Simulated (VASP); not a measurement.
# NaF (Fm-3m) in VASP: further runs

NaF is run at these levels: PBE; tasks: single point.

Everything below comes from runs of VASP 6.6.1. Logs are shortened: lines on timing, memory, paths and dates and some standing lists are left out, and cuts for length are marked.

## 1. The cell of the first run

It takes space group Fm-3m (No. 225, cubic). The conventional cell has a = 4.647 Å, b = 4.647 Å, c = 4.647 Å, α = 90.00°, β = 90.00°, γ = 90.00°. Na (site symmetry m-3m) has 6 F at 2.32 Å within 3.1 Å. Within 3.1 Å of F (site symmetry m-3m) lie 6 Na at 2.32 Å.

## 2. Single point, PBE

The input, INCAR:

```
  PREC = Accurate
  ENCUT = 600
  EDIFF = 1E-6
  ISMEAR = 0
  SIGMA = 0.05
  LREAL = False
  LASPH = True
  NELM = 120
  ALGO = Normal
  ISIF = 2
  LWAVE = False
  LCHARG = False
  GGA = PE
  NBANDS = 14
  GGA_COMPAT = False
```

The input, KPOINTS:

```
regular mesh
0
Gamma
  6 6 6
```

The input, POSCAR:

```
NaF
1.0
    0.0000000000      2.3233012604      2.3233012604
    2.3233012604      0.0000000000      2.3233012604
    2.3233012604      2.3233012604      0.0000000000
Na F
1 1
Direct
    0.0000000000      0.0000000000      0.0000000000
    0.5000000000      0.5000000000      0.5000000000
```

Potentials or basis: VASP PAW PBE potentials, release 64 (Na_pv, F).

Started as:

```
$ cat potpaw_PBE.64/Na_pv/POTCAR potpaw_PBE.64/F/POTCAR > POTCAR
$ mpirun -np 1 vasp_std > vasp.out
```

OUTCAR:

```text
PREC = Accurate
   ENCUT = 600
   EDIFF = 1E-6
   ISMEAR = 0
   LREAL = False
   LASPH = True
   NELM = 120
   ISIF = 2
   GGA = PE

 ion  position               nearest neighbor table
   1  0.000  0.000  0.000-   2 2.32   2 2.32   2 2.32   2 2.32   2 2.32   2 2.32
   2  0.500  0.500  0.500-   1 2.32   1 2.32   1 2.32   1 2.32   1 2.32   1 2.32

  LATTYP: Found a face centered cubic cell.
 ALAT       =     4.6466025208

  Lattice vectors:

 A1 = (   0.0000000000,   2.3233012604,   2.3233012604)
 A2 = (   2.3233012604,   0.0000000000,   2.3233012604)
 A3 = (   2.3233012604,   2.3233012604,   0.0000000000)

Analysis of symmetry for initial positions (statically):
=====================================================================
 Subroutine PRICEL returns:
 Original cell was already a primitive cell.

 Routine SETGRP: Setting up the symmetry group for a
 face centered cubic supercell.

 Subroutine GETGRP returns: Found 48 space group operations
 (whereof 48 operations were pure point group operations)
 out of a pool of 48 trial point group operations.

The static configuration has the point symmetry O_h .

Analysis of symmetry for dynamics (positions and initial velocities):
=====================================================================
 Subroutine PRICEL returns:
 Original cell was already a primitive cell.

 Routine SETGRP: Setting up the symmetry group for a
 face centered cubic supercell.

 Subroutine GETGRP returns: Found 48 space group operations
 (whereof 48 operations were pure point group operations)
 out of a pool of 48 trial point group operations.

The dynamic configuration has the point symmetry O_h .

 Subroutine INISYM returns: Found 48 space group operations
 (whereof 48 operations are pure point group operations),
 and found     1 'primitive' translations

----------------------------------------------------------------------------------------

                                     Primitive cell

  volume of cell :      25.0811

  direct lattice vectors                    reciprocal lattice vectors
     0.000000000  2.323301260  2.323301260    -0.215211005  0.215211005  0.215211005
     2.323301260  0.000000000  2.323301260     0.215211005 -0.215211005  0.215211005
     2.323301260  2.323301260  0.000000000     0.215211005  0.215211005 -0.215211005

  length of vectors
     3.285644152  3.285644152  3.285644152     0.372756396  0.372756396  0.372756396

  position of ions in fractional coordinates (direct lattice)
     0.000000000  0.000000000  0.000000000
     0.500000000  0.500000000  0.500000000

  ion indices of the primitive-cell ions
   primitive index   ion index
                 1           1
                 2           2

----------------------------------------------------------------------------------------

 KPOINTS: regular mesh

Automatic generation of k-mesh.
 Grid dimensions read from file:
 generate k-points for:    6    6    6

 Generating k-lattice:

  Cartesian coordinates                     Fractional coordinates (reciprocal lattice)
    -0.035868501  0.035868501  0.035868501     0.166666667  0.000000000  0.000000000
     0.035868501 -0.035868501  0.035868501     0.000000000  0.166666667  0.000000000
     0.035868501  0.035868501 -0.035868501     0.000000000  0.000000000  0.166666667

  Length of vectors
     0.062126066  0.062126066  0.062126066

  Shift w.r.t. Gamma in fractional coordinates (k-lattice)
     0.000000000  0.000000000  0.000000000

 Subroutine IBZKPT returns following result:
 ===========================================

 Found     16 irreducible k-points:

 Following reciprocal coordinates:
            Coordinates               Weight
  0.000000  0.000000  0.000000      1.000000
  0.166667  0.000000  0.000000      8.000000
  0.333333  0.000000  0.000000      8.000000
  0.500000  0.000000  0.000000      4.000000
  0.166667  0.166667  0.000000      6.000000
  0.333333  0.166667  0.000000     24.000000
[... 8 lines left out ...]
 -0.333333  0.333333  0.166667     24.000000
 -0.333333  0.500000  0.166667     12.000000
   k-points           NKPTS =     16   k-points in BZ     NKDIM =     16   number of bands    NBANDS=     14
   number of dos      NEDOS =    301   number of ions     NIONS =      2
   total plane-waves  NPLWV =  21952
   dimension x,y,z NGX =    28 NGY =   28 NGZ =   28
   dimension x,y,z NGXF=    56 NGYF=   56 NGZF=   56
   ions per type =               1   1
   NGX,Y,Z   is equivalent  to a cutoff of  14.17, 14.17, 14.17 a.u.
   NGXF,Y,Z  is equivalent  to a cutoff of  28.33, 28.33, 28.33 a.u.
 SYSTEM =  unknown system
   PREC   = accura    normal or accurate (medium, high low for compatibility)
   ISTART =      0    job   : 0-new  1-cont  2-samecut
   ICHARG =      2    charge: 1-file 2-atom 10-const
   ISPIN  =      1    spin polarized calculation?
   LNONCOLLINEAR =      F non collinear calculations
   LSORBIT =      F    spin-orbit coupling
   LASPH  =      T    aspherical Exc in radial PAW
   ENCUT  =  600.0 eV  44.10 Ry    6.64 a.u.   6.56  6.56  6.56*2*pi/ulx,y,z
   NELM   =    120;   NELMIN=  2; NELMDL= -5     # of ELM steps
   EDIFF  = 0.1E-05   stopping-criterion for ELM
   LREAL  =      F    real-space projection
   EDIFFG = 0.1E-04   stopping-criterion for IOM
   NSW    =      0    number of steps for IOM
   IBRION =     -1    ionic relax: 0-MD 1-quasi-New 2-CG
   NFREE  =      0    steps in history (QN), initial steepest desc. (CG)
   ISIF   =      2    stress and relaxation
   ISYM   =      2    0-nonsym 1-usesym 2-fastsym
   POTIM  = 0.5000    time-step for ionic-motion
   TEBEG  =    0.0;   TEEND  =   0.0 temperature during run
   PSTRESS=    0.0 pullay stress
   NELECT =      14.0000    total number of electrons
   NUPDOWN=      -1.0000    fix difference up-down
   EMIN   =  10.00;   EMAX   =-10.00  energy-range for DOS
   EFERMI =   0.00;   METHOD = LEGACY
   ISMEAR =     0;   SIGMA  =   0.05  broadening in eV -4-tet -1-fermi 0-gaus
   EFERMI_NEDOS =   21; number of points for ismear=-14 and -15
   IALGO  =     38    algorithm
   IMIX   =      4    mixing-type and parameters
     AMIX     =   0.40;   BMIX     =  1.00
     AMIX_MAG =   1.60;   BMIX_MAG =  1.00
  volume/ion in A,a.u.               =      12.54        84.63
  Fermi-wavevector in a.u.,A,eV,Ry     =   1.347934  2.547226 24.720782  1.816926
  Thomas-Fermi vector in A             =   2.475644
   LORBIT       =      0    0 simple, 1 ext, 2 COOP (PROOUT), +10 PAW based schemes
   GGA     = PE    functional components
   LHFCALC =     F    Hartree Fock is set to
   AEXX    =    0.0000 exact exchange contribution
   IVDW    =     0    specifies the selected vdW correction
   LEPSILON=     F    determine dielectric tensor
   LRPA    =     F    only Hartree local field effects (RPA)
 non-spin polarized calculation
 Gauss-broadening in eV      SIGMA  =   0.05
  energy-cutoff  :      600.00
  volume of cell :       25.08
 maximum number of plane-waves:       869
 NGX is ok and might be reduce to    28

 number of electron      14.0000006 magnetization

 Free energy of the ion-electron system (eV)
  ---------------------------------------------------
  ext. energy  EPLUGINS =         0.00000000
  ---------------------------------------------------
  free energy    TOTEN  =        -8.56602804 eV

  energy without entropy =       -8.56602804  energy(sigma->0) =       -8.56602804

 E-fermi :  -1.7893     XC(G=0):  -9.1160

 val. band max:       -2.1223339280   @ k =   0.0000   0.0000   0.0000
 cond. band min:       4.1352842562   @ k =   0.0000   0.0000   0.0000
 fundamental gap:      6.2576181842
 Fermi energy:        -1.7893445974

 k-point     1 :       0.0000    0.0000    0.0000
  band No.  band energies     occupation
      1     -21.2822      2.00000
      2     -21.0914      2.00000
      3     -21.0914      2.00000
      4     -21.0914      2.00000
      5      -2.1223      2.00000
      6      -2.1223      2.00000
      7      -2.1223      2.00000
      8       4.1353      0.00000
      9      16.7977      0.00000
     10      16.7977      0.00000
     11      16.7977      0.00000
     12      19.6463      0.00000
     13      21.8119      0.00000
     14      21.8119      0.00000

 k-point     2 :       0.1667    0.0000    0.0000
  band No.  band energies     occupation
      1     -21.5756      2.00000
      2     -21.0943      2.00000
      3     -21.0943      2.00000
      4     -20.7641      2.00000
      5      -2.6018      2.00000
      6      -2.1860      2.00000
      7      -2.1860      2.00000
      8       5.0575      0.00000
      9      14.3304      0.00000
     10      17.1934      0.00000
     11      17.1934      0.00000
     12      20.9559      0.00000
     13      20.9559      0.00000
     14      22.0213      0.00000

 k-point     3 :       0.3333    0.0000    0.0000
  band No.  band energies     occupation
      1     -21.8282      2.00000
      2     -21.1003      2.00000
      3     -21.1003      2.00000
      4     -20.4428      2.00000
      5      -3.3670      2.00000
      6      -2.3107      2.00000
      7      -2.3107      2.00000
      8       7.0385      0.00000
      9      11.8121      0.00000
     10      17.7994      0.00000
     11      17.7994      0.00000
     12      20.4720      0.00000
     13      20.4720      0.00000
     14      21.8012      0.00000
[... 188 lines left out ...]
 k-point    15 :      -0.3333    0.3333    0.1667
  band No.  band energies     occupation
      1     -21.6605      2.00000
      2     -21.1645      2.00000
      3     -21.1414      2.00000
      4     -20.5301      2.00000
      5      -3.2412      2.00000
      6      -2.8408      2.00000
      7      -2.5287      2.00000
      8      10.2285      0.00000
      9      10.7248      0.00000
     10      13.9496      0.00000
     11      15.7935      0.00000
     12      20.4319      0.00000
     13      21.1226      0.00000
     14      25.6641      0.00000

 k-point    16 :      -0.3333    0.5000    0.1667
  band No.  band energies     occupation
      1     -21.4732      2.00000
      2     -21.2059      2.00000
      3     -21.1637      2.00000
      4     -20.6803      2.00000
      5      -3.1897      2.00000
      6      -2.7623      2.00000
      7      -2.6462      2.00000
      8      11.0023      0.00000
      9      11.0958      0.00000
     10      12.3770      0.00000
     11      15.4971      0.00000
     12      19.2452      0.00000
     13      23.7189      0.00000
     14      23.8817      0.00000

------------------------ aborting loop because EDIFF is reached ----------------------------------------

  FORCE on cell =-STRESS in cart. coord.  units (eV):
  Direction    XX          YY          ZZ          XY          YZ          ZX
  --------------------------------------------------------------------------------------
  -------------------------------------------------------------------------------------
  Total        0.2282251      0.2282251      0.2282251     -0.0000000     -0.0000000      0.0000000
  in kB       14.5789912     14.5789912     14.5789912     -0.0000000     -0.0000000      0.0000000
  external PRESSURE =      14.5789912 kB  Pullay stress =       0.0000000 kB

 VOLUME and BASIS-vectors are now :
 -----------------------------------------------------------------------------
  energy-cutoff  :      600.00
  volume of cell :       25.08
      direct lattice vectors                 reciprocal lattice vectors
     0.000000000  2.323301260  2.323301260    -0.215211005  0.215211005  0.215211005
     2.323301260  0.000000000  2.323301260     0.215211005 -0.215211005  0.215211005
     2.323301260  2.323301260  0.000000000     0.215211005  0.215211005 -0.215211005

 POSITION                                       TOTAL-FORCE (eV/Angst)
 -----------------------------------------------------------------------------------
      0.00000      0.00000      0.00000        -0.000000     -0.000000     -0.000000
      2.32330      2.32330      2.32330         0.000000      0.000000      0.000000
 -----------------------------------------------------------------------------------
    total drift:                                0.000000      0.000000      0.000000

  FREE ENERGIE OF THE ION-ELECTRON SYSTEM (eV)
  ---------------------------------------------------
  free  energy   TOTEN  =        -8.5660280435 eV

  energy  without entropy=       -8.5660280435  energy(sigma->0) =       -8.56602804
```

Run time: 16 s. Hardware: 1 thread of AMD EPYC 9755, shared host; peak memory 0.11 GiB.

What came out:

- Free energy: -8.5660 eV
- Pressure: 1.5 GPa
- Band gap on the k mesh: 6.26 eV

## 3. Single point, PBE

The input, INCAR:

```
PREC     = Accurate       # precision mode
ENCUT    = 600            # plane-wave cutoff, eV
EDIFF    = 1E-6           # SCF threshold, eV
ISMEAR   = 0              # smearing method
SIGMA    = 0.05           # smearing width, eV
LREAL    = F              # projectors in reciprocal space
LASPH    = T              # aspherical terms in the spheres
NELM     = 120            # most SCF steps
ALGO     = Normal         # electronic algorithm
ISIF     = 2              # what is computed and relaxed
LWAVE    = F              # write WAVECAR
LCHARG   = F              # write CHGCAR
GGA      = PE             # functional
NBANDS   = 14             # bands
GGA_COMPAT= F
```

The input, KPOINTS:

```
regular mesh
0
Gamma
  8 8 8
```

POSCAR is that of step 2.

Potentials or basis: VASP PAW PBE potentials, release 64 (Na_pv, F).

Started as:

```
$ cat potpaw_PBE.64/Na_pv/POTCAR potpaw_PBE.64/F/POTCAR > POTCAR
$ mpirun -np 1 vasp_std > vasp.out
```

Wall time 25 s (1 thread of AMD EPYC 9755, shared host); peak memory 0.11 GiB.

Results (log left out):

```yaml
Free_energy: -8.5660 eV
Pressure: 1.5 GPa
Band_gap_on_the_k_mesh: 6.26 eV
```

Levels at points of the mesh, in eV from the valence-band top:
```
           k point  band 5  band 6  band 7  band 8  band 9  band 10
(0.00, 0.00, 0.00)    0.00    0.00    0.00    6.26   18.92    18.92
(0.50, 0.00, 0.00)   -1.57   -0.25   -0.25   10.73   12.40    20.02
(0.50, 0.50, 0.00)   -1.26   -0.40   -0.40   13.09   13.28    13.53
```
